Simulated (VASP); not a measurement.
# Rh (P6_3/mmc) in VASP: a series of runs, part 2 of 2

VASP 6.6.1. The steps go on from the part before.

### 4 Relaxation of cell and atoms, PBEsol

This run uses another cell than the first one, of 14.30 Å³/atom.

File INCAR:

```
PREC     = Accurate       # precision mode
ENCUT    = 600            # plane-wave cutoff, eV
EDIFF    = 1E-7           # SCF threshold, eV
ISMEAR   = -1             # smearing method
SIGMA    = 0.05           # smearing width, eV
LREAL    = False          # projectors in reciprocal space
LASPH    = True           # aspherical terms in the spheres
NELM     = 60             # most SCF steps
ALGO     = Normal         # electronic algorithm
ISIF     = 3              # what is computed and relaxed
LWAVE    = False          # write WAVECAR
LCHARG   = False          # write CHGCAR
GGA      = PS             # functional
IBRION   = 2              # ionic algorithm
NSW      = 80             # ionic steps
EDIFFG   = -0.01          # ionic threshold
```

File KPOINTS:

```
Automatic mesh
0
Gamma
  11 11 6
```

File POSCAR:

```
Rh
1.0
    2.7309790422      0.0000000000      0.0000000000
   -1.3654895211      2.3650972278      0.0000000000
    0.0000000000      0.0000000000      4.4284890000
Rh
2
Direct
    0.3333333333      0.6666666667      0.2500000000
    0.6666666667      0.3333333333      0.7500000000
```

Potentials or basis: VASP PAW PBE potentials, release 64 (Rh_pv).

Command:

```
cat potpaw_PBE.64/Rh_pv/POTCAR > POTCAR
mpirun -np 1 vasp_std > vasp.out
```

OUTCAR:

```text
PREC = Accurate
   ENCUT = 600
   EDIFF = 1E-7
   ISMEAR = -1
   LREAL = False
   LASPH = True
   NELM = 60
   ISIF = 3
   GGA = PS
   IBRION = 2
   NSW = 80
   EDIFFG = -0.01

 ion  position               nearest neighbor table
   1  0.333  0.667  0.250-   2 2.72   2 2.72   2 2.72   2 2.72   2 2.72   2 2.72
   2  0.667  0.333  0.750-   1 2.72   1 2.72   1 2.72   1 2.72   1 2.72   1 2.72

  LATTYP: Found a hexagonal cell.
 ALAT       =     2.7309790422
 C/A-ratio  =     1.6215756077

  Lattice vectors:

 A1 = (   2.7309790422,   0.0000000000,   0.0000000000)
 A2 = (  -1.3654895211,   2.3650972278,   0.0000000000)
 A3 = (   0.0000000000,   0.0000000000,   4.4284890000)

Analysis of symmetry for initial positions (statically):
=====================================================================
 Subroutine PRICEL returns:
 Original cell was already a primitive cell.

 Routine SETGRP: Setting up the symmetry group for a
 hexagonal supercell.

 Subroutine GETGRP returns: Found 24 space group operations
 (whereof 12 operations were pure point group operations)
 out of a pool of 24 trial point group operations.

The static configuration has the point symmetry D_3d.
 The point group associated with its full space group is D_6h.

Analysis of symmetry for dynamics (positions and initial velocities):
=====================================================================
 Subroutine PRICEL returns:
 Original cell was already a primitive cell.

 Routine SETGRP: Setting up the symmetry group for a
 hexagonal supercell.

 Subroutine GETGRP returns: Found 24 space group operations
 (whereof 12 operations were pure point group operations)
 out of a pool of 24 trial point group operations.

The dynamic configuration has the point symmetry D_3d.
 The point group associated with its full space group is D_6h.

 Subroutine INISYM returns: Found 24 space group operations
 (whereof 12 operations are pure point group operations),
 and found     1 'primitive' translations

----------------------------------------------------------------------------------------

                                     Primitive cell

  volume of cell :      28.6037

  direct lattice vectors                    reciprocal lattice vectors
     2.730979042  0.000000000  0.000000000     0.366169049  0.211407799  0.000000000
    -1.365489521  2.365097228  0.000000000     0.000000000  0.422815599  0.000000000
     0.000000000  0.000000000  4.428489000     0.000000000  0.000000000  0.225810655

  length of vectors
     2.730979042  2.730979042  4.428489000     0.422815599  0.422815599  0.225810655

  position of ions in fractional coordinates (direct lattice)
     0.333333333  0.666666667  0.250000000
     0.666666667  0.333333333  0.750000000

  ion indices of the primitive-cell ions
   primitive index   ion index
                 1           1
                 2           2

----------------------------------------------------------------------------------------

 KPOINTS: Automatic mesh

Automatic generation of k-mesh.
 Grid dimensions read from file:
 generate k-points for:   11   11    6

 Generating k-lattice:

  Cartesian coordinates                     Fractional coordinates (reciprocal lattice)
     0.033288095  0.019218891  0.000000000     0.090909091  0.000000000  0.000000000
     0.000000000  0.038437782  0.000000000     0.000000000  0.090909091  0.000000000
     0.000000000  0.000000000  0.037635109     0.000000000  0.000000000  0.166666667

  Length of vectors
     0.038437782  0.038437782  0.037635109

  Shift w.r.t. Gamma in fractional coordinates (k-lattice)
     0.000000000  0.000000000  0.000000000

 Subroutine IBZKPT returns following result:
 ===========================================

 Found     64 irreducible k-points:

 Following reciprocal coordinates:
            Coordinates               Weight
  0.000000  0.000000  0.000000      1.000000
  0.090909 -0.000000  0.000000      6.000000
  0.181818 -0.000000  0.000000      6.000000
  0.272727 -0.000000  0.000000      6.000000
  0.363636 -0.000000  0.000000      6.000000
  0.454545 -0.000000  0.000000      6.000000
[... 16 lines left out ...]
  0.090909  0.090909  0.166667     12.000000
  0.181818  0.090909  0.166667     24.000000
 [... further k-points ...]
   k-points           NKPTS =     64   k-points in BZ     NKDIM =     64   number of bands    NBANDS=     19
   number of dos      NEDOS =    301   number of ions     NIONS =      2
   total plane-waves  NPLWV =  20736
   dimension x,y,z NGX =    24 NGY =   24 NGZ =   36
   dimension x,y,z NGXF=    48 NGYF=   48 NGZF=   72
   ions per type =               2
   NGX,Y,Z   is equivalent  to a cutoff of  14.61, 14.61, 13.51 a.u.
   NGXF,Y,Z  is equivalent  to a cutoff of  29.22, 29.22, 27.03 a.u.
 SYSTEM =  unknown system
   PREC   = accura    normal or accurate (medium, high low for compatibility)
   ISTART =      0    job   : 0-new  1-cont  2-samecut
   ICHARG =      2    charge: 1-file 2-atom 10-const
   ISPIN  =      1    spin polarized calculation?
   LNONCOLLINEAR =      F non collinear calculations
   LSORBIT =      F    spin-orbit coupling
   LASPH  =      T    aspherical Exc in radial PAW
   ENCUT  =  600.0 eV  44.10 Ry    6.64 a.u.   5.45  5.45  8.84*2*pi/ulx,y,z
   NELM   =     60;   NELMIN=  2; NELMDL= -5     # of ELM steps
   EDIFF  = 0.1E-06   stopping-criterion for ELM
   LREAL  =      F    real-space projection
   EDIFFG = -.1E-01   stopping-criterion for IOM
   NSW    =     80    number of steps for IOM
   IBRION =      2    ionic relax: 0-MD 1-quasi-New 2-CG
   NFREE  =      1    steps in history (QN), initial steepest desc. (CG)
   ISIF   =      3    stress and relaxation
   ISYM   =      2    0-nonsym 1-usesym 2-fastsym
   POTIM  = 0.5000    time-step for ionic-motion
   TEBEG  =    0.0;   TEEND  =   0.0 temperature during run
   PSTRESS=    0.0 pullay stress
   NELECT =      30.0000    total number of electrons
   NUPDOWN=      -1.0000    fix difference up-down
   EMIN   =  10.00;   EMAX   =-10.00  energy-range for DOS
   EFERMI =   0.00;   METHOD = LEGACY
   ISMEAR =    -1;   SIGMA  =   0.05  broadening in eV -4-tet -1-fermi 0-gaus
   EFERMI_NEDOS =   21; number of points for ismear=-14 and -15
   IALGO  =     38    algorithm
   IMIX   =      4    mixing-type and parameters
     AMIX     =   0.40;   BMIX     =  1.00
     AMIX_MAG =   1.60;   BMIX_MAG =  1.00
  volume/ion in A,a.u.               =      14.30        96.51
  Fermi-wavevector in a.u.,A,eV,Ry     =   1.663314  3.143208 37.642066  2.766614
  Thomas-Fermi vector in A             =   2.750053
   LORBIT       =      0    0 simple, 1 ext, 2 COOP (PROOUT), +10 PAW based schemes
   GGA     = PS    functional components
   LHFCALC =     F    Hartree Fock is set to
   AEXX    =    0.0000 exact exchange contribution
   IVDW    =     0    specifies the selected vdW correction
   LEPSILON=     F    determine dielectric tensor
   LRPA    =     F    only Hartree local field effects (RPA)
 conjugate gradient relaxation of ions
 non-spin polarized calculation
  energy-cutoff  :      600.00
  volume of cell :       28.60
 maximum number of plane-waves:       989
 NGX is ok and might be reduce to    24

--------------------------------------- Ionic step        1  -------------------------------------------

 number of electron      29.9999999 magnetization

 Free energy of the ion-electron system (eV)
  ---------------------------------------------------
  ext. energy  EPLUGINS =         0.00000000
  ---------------------------------------------------
  free energy    TOTEN  =       -16.13608498 eV

  energy without entropy =      -16.10597151  energy(sigma->0) =      -16.12102825

------------------------ aborting loop because EDIFF is reached ----------------------------------------

  FORCE on cell =-STRESS in cart. coord.  units (eV):
  Direction    XX          YY          ZZ          XY          YZ          ZX
  --------------------------------------------------------------------------------------
  -------------------------------------------------------------------------------------
  Total       -2.3865888     -2.3865888     -2.6341006      0.0000000      0.0000000      0.0000000
  in kB     -133.6796331   -133.6796331   -147.5434745      0.0000000      0.0000000      0.0000000
  external PRESSURE =    -138.3009135 kB  Pullay stress =       0.0000000 kB
[... 275 lines left out ...]
--------------------------------------- Ionic step        9  -------------------------------------------

 number of electron      30.0000002 magnetization

 Free energy of the ion-electron system (eV)
  ---------------------------------------------------
  ext. energy  EPLUGINS =         0.00000000
  ---------------------------------------------------
  free energy    TOTEN  =       -16.20506685 eV

  energy without entropy =      -16.17723915  energy(sigma->0) =      -16.19115300

 E-fermi :  12.1190     XC(G=0): -14.3099

 val. band max:       12.1174787211   @ k =   0.3636  -0.0000   0.0000
 cond. band min:      12.1288771982   @ k =   0.0909   0.0909   0.3333
 fundamental gap:      0.0113984771
 Fermi energy:        12.1190411808

 k-point     1 :       0.0000    0.0000    0.0000
  band No.  band energies     occupation
      1     -35.1158      2.00000
      2     -34.4244      2.00000
      3     -34.4244      2.00000
      4     -34.3211      2.00000
      5     -34.3111      2.00000
      6     -34.3111      2.00000
[... 505 lines left out ...]
      6     -34.3787      2.00000
[... 11 lines left out ...]
     18      16.5712      0.00000
     19      22.6235      0.00000

 [... further k-points ...]
[... 5 lines left out ...]
  --------------------------------------------------------------------------------------
  -------------------------------------------------------------------------------------
  Total        0.0006769      0.0006769      0.0003069      0.0000000      0.0000000      0.0000000
  in kB        0.0400195      0.0400195      0.0181444      0.0000000      0.0000000      0.0000000
  external PRESSURE =       0.0327278 kB  Pullay stress =       0.0000000 kB
[... 17 lines left out ...]
  FREE ENERGIE OF THE ION-ELECTRON SYSTEM (eV)
  ---------------------------------------------------
  free  energy   TOTEN  =       -16.2050668499 eV

  energy  without entropy=      -16.1772391484  energy(sigma->0) =      -16.19115300

 reached required accuracy - stopping structural energy minimisation
```

Wall time 98 s (1 thread of Intel Xeon Platinum 8559C (Emerald Rapids), shared host); peak memory 0.18 GiB.

What came out:

* Free energy: -16.2051 eV
* Relaxed volume: 13.55 Å³/atom
* Relaxed cell: a = 2.685 Å, b = 2.685 Å, c = 4.339 Å, α = 90.00°, β = 90.00°, γ = 120.00°
* Space group after relaxing (to 0.1 Å): P6_3/mmc (No. 194)
* Energy gained by relaxing: 34.5 meV/atom
* Ionic steps: 9
* Pressure after relaxing: 0.0 GPa
* Band gap on the k mesh: zero (bands 15 and 16 overlap by 2.44 eV)

Step by step:
```csv
step,energy change (eV),largest force (eV/Å),pressure (GPa),volume (Å³)
1,0.0000,0.0000,-13.83,28.60
2,0.4144,0.0000,53.33,23.79
3,-0.0688,0.0000,-0.75,27.17
4,-0.0689,0.0000,-0.13,27.11
5,-0.0689,0.0000,0.19,27.08
6,-0.0689,0.0000,-0.39,27.14
7,-0.0690,0.0000,-0.14,27.11
8,-0.0690,0.0000,0.10,27.09
9,-0.0690,0.0000,0.00,27.10
```

Final structure:
```xyz
2
Lattice="2.6855 0.0000 0.0000 -1.3427 2.3257 0.0000 0.0000 0.0000 4.3391" Properties=species:S:1:pos:R:3 pbc="T T T"
Rh    0.0000    1.5505    1.0848
Rh    1.3427    0.7752    3.2543
```

Caveat: the PAW data sets were made with another functional, which shifts forces and pressure a little.

### 5 The runs side by side

```csv
task,cell,cutoff (eV),gap on the mesh (eV),pressure (GPa)
single point,"a = 2.671, b = 2.671, c = 4.317 Å, angles 90.0, 90.0, 120.0°, 2 atoms",520,none,4.9
single point,"a = 2.686, b = 2.686, c = 4.339 Å, angles 90.0, 90.0, 120.0°, 2 atoms",520,none,-0.1
relaxation of cell and atoms,"relaxed from a = 2.731, b = 2.731, c = 4.428 Å, angles 90.0, 90.0, 120.0°, 2 atoms",600,none,0.0
```

Alike in all rows: level PBEsol; potentials or basis VASP PAW PBE potentials, release 64 (Rh_pv); no spin polarisation; k mesh 11 × 11 × 6; smearing fermi-dirac 0.05 eV.

Caveats: the PAW data sets were made with another functional, which shifts forces and pressure a little; the cell stands under pressure (at least some runs).

Total energies depend on the potentials used, so only differences within one code and one set of settings carry meaning.
